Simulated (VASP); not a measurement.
# Ta2W in VASP: single point with PBE

Aim: the single point of Ta2W with PBE.

All numbers are computed with VASP 6.6.1; they aren't measurements. Logs are shortened: lines on timing, memory, paths and dates and some standing lists are left out, and cuts for length are marked.

## 1. The cell of the first run

The cell holds a slab with vacuum, 3 atoms: a = 4.695 Å, b = 4.695 Å, c = 17.916 Å, α = 90.00°, β = 90.00°, γ = 120.00°.

## 2. Single point, PBE

The input, INCAR:

```
PREC = Accurate
ENCUT = 400
EDIFF = 1E-6
ISMEAR = -1
SIGMA = 0.08
LREAL = False
LASPH = True
NELM = 120
ALGO = Normal
ISIF = 2
LWAVE = False
LCHARG = True
LDIPOL = True
IDIPOL = 3
DIPOL = 0.5 0.5 0.500
GGA = PE
LELF = True
LVHAR = True
LVACPOTAV = True
NBANDS = 25
GGA_COMPAT = False
NELMDL = -8
```

The input, KPOINTS:

```
regular mesh
0
Gamma
  9 9 1
```

The input, POSCAR:

```
Ta2W
1.0
    4.6945593018      0.0000000000      0.0000000000
   -2.3472796509      4.0656076149      0.0000000000
    0.0000000000      0.0000000000     17.9165000000
W Ta
1 2
Direct
    0.1666666667      0.3333333333      0.4708441903
    0.5000000000      1.0000000000      0.5000002656
    0.8333333333      0.6666666667      0.5291555439
```

Potentials or basis: VASP PAW PBE potentials, release 64 (W_sv, Ta_pv).

On the command line:

```console
> cat potpaw_PBE.64/W_sv/POTCAR potpaw_PBE.64/Ta_pv/POTCAR > POTCAR
> mpirun -np 1 vasp_std > vasp.out
```

OUTCAR:

```text
PREC = Accurate
   ENCUT = 400
   EDIFF = 1E-6
   ISMEAR = -1
   LREAL = False
   LASPH = True
   NELM = 120
   ISIF = 2
   GGA = PE
   NELMDL = -8

 ion  position               nearest neighbor table
   1  0.167  0.333  0.471-   2 2.76   2 2.76   2 2.76   3 2.90   3 2.90   3 2.90
   2  0.500  0.000  0.500-   3 2.76   3 2.76   3 2.76   1 2.76   1 2.76   1 2.76
   3  0.833  0.667  0.529-   2 2.76   2 2.76   2 2.76   1 2.90   1 2.90   1 2.90

  LATTYP: Found a hexagonal cell.
 ALAT       =     4.6945593018
 C/A-ratio  =     3.8164391689

  Lattice vectors:

 A1 = (   4.6945593018,   0.0000000000,   0.0000000000)
 A2 = (  -2.3472796509,   4.0656076149,   0.0000000000)
 A3 = (   0.0000000000,   0.0000000000,  17.9165000000)

Analysis of symmetry for initial positions (statically):
=====================================================================
 Subroutine PRICEL returns:
 Original cell was already a primitive cell.

 Routine SETGRP: Setting up the symmetry group for a
 hexagonal supercell.

 Subroutine GETGRP returns: Found  6 space group operations
 (whereof  2 operations were pure point group operations)
 out of a pool of 24 trial point group operations.

The static configuration has the point symmetry C_1h.
 The point group associated with its full space group is C_3v.

Analysis of symmetry for dynamics (positions and initial velocities):
=====================================================================
 Subroutine PRICEL returns:
 Original cell was already a primitive cell.

 Routine SETGRP: Setting up the symmetry group for a
 hexagonal supercell.

 Subroutine GETGRP returns: Found  6 space group operations
 (whereof  2 operations were pure point group operations)
 out of a pool of 24 trial point group operations.

The dynamic configuration has the point symmetry C_1h.
 The point group associated with its full space group is C_3v.

 Subroutine INISYM returns: Found  6 space group operations
 (whereof  2 operations are pure point group operations),
 and found     1 'primitive' translations

----------------------------------------------------------------------------------------

                                     Primitive cell

  volume of cell :     341.9585

  direct lattice vectors                    reciprocal lattice vectors
     4.694559302  0.000000000  0.000000000     0.213012540  0.122982847  0.000000000
    -2.347279651  4.065607615  0.000000000     0.000000000  0.245965694  0.000000000
     0.000000000  0.000000000 17.916500000     0.000000000  0.000000000  0.055814473

  length of vectors
     4.694559302  4.694559302 17.916500000     0.245965694  0.245965694  0.055814473

  position of ions in fractional coordinates (direct lattice)
     0.166666667  0.333333333  0.470844190
     0.500000000  0.000000000  0.500000266
     0.833333333  0.666666667  0.529155544

  ion indices of the primitive-cell ions
   primitive index   ion index
                 1           1
                 2           2
                 3           3

----------------------------------------------------------------------------------------

 KPOINTS: regular mesh

Automatic generation of k-mesh.
 Grid dimensions read from file:
 generate k-points for:    9    9    1

 Generating k-lattice:

  Cartesian coordinates                     Fractional coordinates (reciprocal lattice)
     0.023668060  0.013664761  0.000000000     0.111111111  0.000000000  0.000000000
     0.000000000  0.027329522  0.000000000     0.000000000  0.111111111  0.000000000
     0.000000000  0.000000000  0.055814473     0.000000000  0.000000000  1.000000000

  Length of vectors
     0.027329522  0.027329522  0.055814473

  Shift w.r.t. Gamma in fractional coordinates (k-lattice)
     0.000000000  0.000000000  0.000000000

 Subroutine IBZKPT returns following result:
 ===========================================

 Found     12 irreducible k-points:

 Following reciprocal coordinates:
            Coordinates               Weight
  0.000000  0.000000  0.000000      1.000000
  0.111111  0.000000  0.000000      6.000000
  0.222222  0.000000  0.000000      6.000000
  0.333333  0.000000  0.000000      6.000000
  0.444444  0.000000  0.000000      6.000000
  0.111111  0.111111  0.000000      6.000000
  0.222222  0.111111  0.000000     12.000000
  0.333333  0.111111  0.000000     12.000000
  0.444444  0.111111  0.000000      6.000000
  0.222222  0.222222  0.000000      6.000000
  0.333333  0.222222  0.000000     12.000000
  0.333333  0.333333  0.000000      2.000000
   k-points           NKPTS =     12   k-points in BZ     NKDIM =     12   number of bands    NBANDS=     25
   number of dos      NEDOS =    301   number of ions     NIONS =      3
   total plane-waves  NPLWV = 122880
   dimension x,y,z NGX =    32 NGY =   32 NGZ =  120
   dimension x,y,z NGXF=    64 NGYF=   64 NGZF=  240
   ions per type =               1   2
   NGX,Y,Z   is equivalent  to a cutoff of  11.33, 11.33, 11.13 a.u.
   NGXF,Y,Z  is equivalent  to a cutoff of  22.66, 22.66, 22.27 a.u.
 SYSTEM =  unknown system
   PREC   = accura    normal or accurate (medium, high low for compatibility)
   ISTART =      0    job   : 0-new  1-cont  2-samecut
   ICHARG =      2    charge: 1-file 2-atom 10-const
   ISPIN  =      1    spin polarized calculation?
   LNONCOLLINEAR =      F non collinear calculations
   LSORBIT =      F    spin-orbit coupling
   LASPH  =      T    aspherical Exc in radial PAW
   ENCUT  =  400.0 eV  29.40 Ry    5.42 a.u.   7.66  7.66 29.22*2*pi/ulx,y,z
   NELM   =    120;   NELMIN=  2; NELMDL= -8     # of ELM steps
   EDIFF  = 0.1E-05   stopping-criterion for ELM
   LREAL  =      F    real-space projection
   EDIFFG = 0.1E-04   stopping-criterion for IOM
   NSW    =      0    number of steps for IOM
   IBRION =     -1    ionic relax: 0-MD 1-quasi-New 2-CG
   NFREE  =      0    steps in history (QN), initial steepest desc. (CG)
   ISIF   =      2    stress and relaxation
   ISYM   =      2    0-nonsym 1-usesym 2-fastsym
   POTIM  = 0.5000    time-step for ionic-motion
   TEBEG  =    0.0;   TEEND  =   0.0 temperature during run
   PSTRESS=    0.0 pullay stress
   NELECT =      36.0000    total number of electrons
   NUPDOWN=      -1.0000    fix difference up-down
   EMIN   =  10.00;   EMAX   =-10.00  energy-range for DOS
   EFERMI =   0.00;   METHOD = LEGACY
   ISMEAR =    -1;   SIGMA  =   0.08  broadening in eV -4-tet -1-fermi 0-gaus
   EFERMI_NEDOS =   21; number of points for ismear=-14 and -15
   IALGO  =     38    algorithm
   IMIX   =      4    mixing-type and parameters
     AMIX     =   0.40;   BMIX     =  1.00
     AMIX_MAG =   1.60;   BMIX_MAG =  1.00
  volume/ion in A,a.u.               =     113.99       769.22
  Fermi-wavevector in a.u.,A,eV,Ry     =   0.773009  1.460775  8.130063  0.597543
  Thomas-Fermi vector in A             =   1.874762
   LORBIT       =      0    0 simple, 1 ext, 2 COOP (PROOUT), +10 PAW based schemes
   GGA     = PE    functional components
   LHFCALC =     F    Hartree Fock is set to
   AEXX    =    0.0000 exact exchange contribution
   IVDW    =     0    specifies the selected vdW correction
   LEPSILON=     F    determine dielectric tensor
   LRPA    =     F    only Hartree local field effects (RPA)
 non-spin polarized calculation
  energy-cutoff  :      400.00
  volume of cell :      341.96
 maximum number of plane-waves:      6257
 NGX is ok and might be reduce to    32

 number of electron      35.9999994 magnetization

 dipolmoment           0.000000      0.000000     -0.032743 electrons x Angstroem

 Free energy of the ion-electron system (eV)
  ---------------------------------------------------
  ext. energy  EPLUGINS =         0.00000000
  ---------------------------------------------------
  free energy    TOTEN  =       -29.20044775 eV

  energy without entropy =      -29.09964098  energy(sigma->0) =      -29.15004436

 E-fermi :  -2.4066     XC(G=0):  -3.1403

 val. band max:       -2.4348148515   @ k =   0.2222   0.0000   0.0000
 cond. band min:      -2.3941434232   @ k =   0.3333   0.3333   0.0000
 fundamental gap:      0.0406714283
 Fermi energy:        -2.4065561764

 k-point     1 :       0.0000    0.0000    0.0000
  band No.  band energies     occupation
      1     -76.1211      2.00000
      2     -40.4891      2.00000
      3     -40.2403      2.00000
      4     -40.2403      2.00000
      5     -37.0446      2.00000
      6     -37.0055      2.00000
[... 17 lines left out ...]
     24      -0.0662      0.00000
     25      -0.0662      0.00000

 k-point     2 :       0.1111    0.0000    0.0000
  band No.  band energies     occupation
      1     -76.1211      2.00000
      2     -40.4896      2.00000
      3     -40.2420      2.00000
      4     -40.2394      2.00000
      5     -37.0542      2.00000
      6     -37.0068      2.00000
[... 17 lines left out ...]
     24      -0.0025      0.00000
     25       0.0401      0.00000

 k-point     3 :       0.2222    0.0000    0.0000
  band No.  band energies     occupation
      1     -76.1211      2.00000
      2     -40.4907      2.00000
      3     -40.2462      2.00000
      4     -40.2365      2.00000
      5     -37.0605      2.00000
      6     -37.0099      2.00000
[... 17 lines left out ...]
     24       0.2031      0.00000
     25       0.3051      0.00000

 k-point     4 :       0.3333    0.0000    0.0000
  band No.  band energies     occupation
      1     -76.1211      2.00000
      2     -40.4921      2.00000
      3     -40.2509      2.00000
      4     -40.2322      2.00000
      5     -37.0601      2.00000
      6     -37.0133      2.00000
[... 17 lines left out ...]
     24       0.6085      0.00000
     25       0.6118      0.00000

 k-point     5 :       0.4444    0.0000    0.0000
  band No.  band energies     occupation
      1     -76.1212      2.00000
      2     -40.4930      2.00000
      3     -40.2540      2.00000
      4     -40.2288      2.00000
      5     -37.0581      2.00000
      6     -37.0155      2.00000
[... 17 lines left out ...]
     24       0.5777      0.00000
     25       0.8516      0.00000

 k-point     6 :       0.1111    0.1111    0.0000
  band No.  band energies     occupation
      1     -76.1211      2.00000
      2     -40.4904      2.00000
      3     -40.2447      2.00000
      4     -40.2377      2.00000
      5     -37.0595      2.00000
      6     -37.0117      2.00000
[... 17 lines left out ...]
     24      -0.0440      0.00000
     25       0.3305      0.00000

 k-point     7 :       0.2222    0.1111    0.0000
  band No.  band energies     occupation
      1     -76.1211      2.00000
      2     -40.4917      2.00000
      3     -40.2486      2.00000
      4     -40.2343      2.00000
      5     -37.0606      2.00000
      6     -37.0211      2.00000
[... 17 lines left out ...]
     24       0.1614      0.00000
     25       0.6494      0.00000

 k-point     8 :       0.3333    0.1111    0.0000
  band No.  band energies     occupation
      1     -76.1212      2.00000
      2     -40.4928      2.00000
      3     -40.2521      2.00000
      4     -40.2303      2.00000
      5     -37.0599      2.00000
      6     -37.0292      2.00000
[... 17 lines left out ...]
     24       0.4212      0.00000
     25       0.9111      0.00000

 k-point     9 :       0.4444    0.1111    0.0000
  band No.  band energies     occupation
      1     -76.1212      2.00000
      2     -40.4933      2.00000
      3     -40.2534      2.00000
      4     -40.2285      2.00000
      5     -37.0600      2.00000
      6     -37.0320      2.00000
[... 17 lines left out ...]
     24       0.2728      0.00000
     25       0.9451      0.00000

 k-point    10 :       0.2222    0.2222    0.0000
  band No.  band energies     occupation
      1     -76.1212      2.00000
      2     -40.4928      2.00000
      3     -40.2505      2.00000
      4     -40.2315      2.00000
      5     -37.0622      2.00000
      6     -37.0397      2.00000
[... 17 lines left out ...]
     24       0.3294      0.00000
     25       0.8527      0.00000

 k-point    11 :       0.3333    0.2222    0.0000
  band No.  band energies     occupation
      1     -76.1212      2.00000
      2     -40.4935      2.00000
      3     -40.2515      2.00000
      4     -40.2292      2.00000
      5     -37.0716      2.00000
      6     -37.0451      2.00000
[... 17 lines left out ...]
     24       0.2108      0.00000
     25       0.8144      0.00000

 k-point    12 :       0.3333    0.3333    0.0000
  band No.  band energies     occupation
      1     -76.1212      2.00000
      2     -40.4938      2.00000
      3     -40.2510      2.00000
      4     -40.2288      2.00000
      5     -37.0828      2.00000
      6     -37.0464      2.00000
[... 17 lines left out ...]
     24       0.0087      0.00000
     25       0.3985      0.00000

------------------------ aborting loop because EDIFF is reached ----------------------------------------

  FORCE on cell =-STRESS in cart. coord.  units (eV):
  Direction    XX          YY          ZZ          XY          YZ          ZX
  --------------------------------------------------------------------------------------
  -------------------------------------------------------------------------------------
  Total       -7.6419707     -7.6419707     -1.0994133      0.0000000      0.0000000     -0.0000000
  in kB      -35.8049018    -35.8049018     -5.1510777      0.0000000      0.0000000     -0.0000000
  external PRESSURE =     -25.5869605 kB  Pullay stress =       0.0000000 kB

 VOLUME and BASIS-vectors are now :
 -----------------------------------------------------------------------------
  energy-cutoff  :      400.00
  volume of cell :      341.96
      direct lattice vectors                 reciprocal lattice vectors
     4.694559302  0.000000000  0.000000000     0.213012540  0.122982847  0.000000000
    -2.347279651  4.065607615  0.000000000     0.000000000  0.245965694  0.000000000
     0.000000000  0.000000000 17.916500000     0.000000000  0.000000000  0.055814473

 POSITION                                       TOTAL-FORCE (eV/Angst)
 -----------------------------------------------------------------------------------
      0.00000      1.35520      8.43588        -0.000000      0.000000      1.218009
      2.34728      0.00000      8.95825        -0.000000      0.000000     -0.395304
      2.34728      2.71041      9.48062         0.000000     -0.000000     -0.822705
 -----------------------------------------------------------------------------------
    total drift:                               -0.000000     -0.000000     -0.000006

  FREE ENERGIE OF THE ION-ELECTRON SYSTEM (eV)
  ---------------------------------------------------
  free  energy   TOTEN  =       -29.2004477473 eV

  energy  without entropy=      -29.0996409805  energy(sigma->0) =      -29.15004436

 vacuum level on the upper side and lower side of the slab         1.718         2.028
```

It took 3 min on 1 thread of Intel Xeon 8481C, shared host; peak memory 0.34 GiB.

What came out:

- Free energy: -29.2004 eV
- Largest force: 1.218 eV/Å
- Band gap on the k mesh: zero (bands 18 and 19 overlap by 0.05 eV)

Forces on the atoms (eV/Å):
```
W    0.000  0.000  1.218
Ta   0.000  0.000 -0.395
Ta   0.000  0.000 -0.823
```

Levels at points of the mesh, in eV from the Fermi level:
```csv
k point,band 14,band 15,band 16,band 17,band 18,band 19,band 20,band 21,band 22,band 23
"(0.00, 0.00, 0.00)",-1.17,-1.17,-0.94,-0.47,0.06,0.06,0.55,1.43,1.43,1.83
```

Caveat: spin-orbit coupling is left out, which moves the levels of the heavy elements.

The gap in the log of VASP goes by the Fermi energy; the results here count the filled bands.